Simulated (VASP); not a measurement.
Here is a VASP 6.6.1 calculation.

INCAR

```
SYSTEM = W3C4
PREC = Accurate ; ENCUT = 520
EDIFF = 1E-6 ; ISMEAR = 1
SIGMA = 0.1 ; LREAL = .FALSE.
LASPH = .TRUE. ; NELM = 100
ALGO = Normal ; ISIF = 2
LWAVE = .FALSE. ; LCHARG = .FALSE.
LDIPOL = .TRUE. ; IDIPOL = 3
DIPOL = 0.5 0.5 0.351 ; GGA = PE
IBRION = 2 ; NSW = 80
EDIFFG = -0.02
```

KPOINTS

```
regular mesh
0
G
  15 15 1
  0 0 0
```

POSCAR

```
W3C4
1.0
    1.4602435473      2.5292160153      0.0000000000
   -2.9204870946      0.0000000000      0.0000000000
    0.0000000000      0.0000000000     28.5828597884
C W
4 3
Selective dynamics
Direct
    0.6666666667      0.3333333333      0.2099160142  F F F
    0.6666666667      0.3333333333      0.3013825742  T T T
    0.6666666667      0.3333333333      0.3996603842  T T T
    0.6666666667      0.3333333333      0.4972140473  T T T
    0.0000000000      0.0000000000      0.2482017344  T T T
    0.0000000000      0.0000000000      0.3498770085  T T T
    0.0000000000      0.0000000000      0.4492800595  T T T
```

Potentials or basis: VASP PAW PBE potentials, release 64 (C, W_sv).

Command:

```bash
$ cat potpaw_PBE.64/C/POTCAR potpaw_PBE.64/W_sv/POTCAR > POTCAR
$ mpirun -np 1 vasp_std > vasp.out
```

Question: What does it give for the energy gained by relaxing?

Answer: 99.6 meV/atom.

Question: What does it give for the band gap on the k mesh?

Answer: Zero (bands 29 and 30 overlap by 0.72 eV).

Final structure:
```xyz
7
Lattice="1.4602 2.5292 0.0000 -2.9205 0.0000 0.0000 0.0000 0.0000 28.5829" Properties=species:S:1:pos:R:3 pbc="T T T"
C     0.0000    1.6861    6.0000
C     0.0000    1.6861    8.6133
C     0.0000    1.6861   11.3984
C     0.0000    1.6861   14.0079
W     0.0000    0.0000    7.0966
W     0.0000    0.0000   10.0057
W     1.4602    2.5292   12.9129
```

Caveat: spin-orbit coupling is left out, which moves the levels of the heavy elements.

Run time: the PBE relaxation behind this (7 atoms in its input) took 26 min (wall time) on one MPI rank of Intel Xeon 6975P-C (Granite Rapids). The host was shared, so the time is rough.
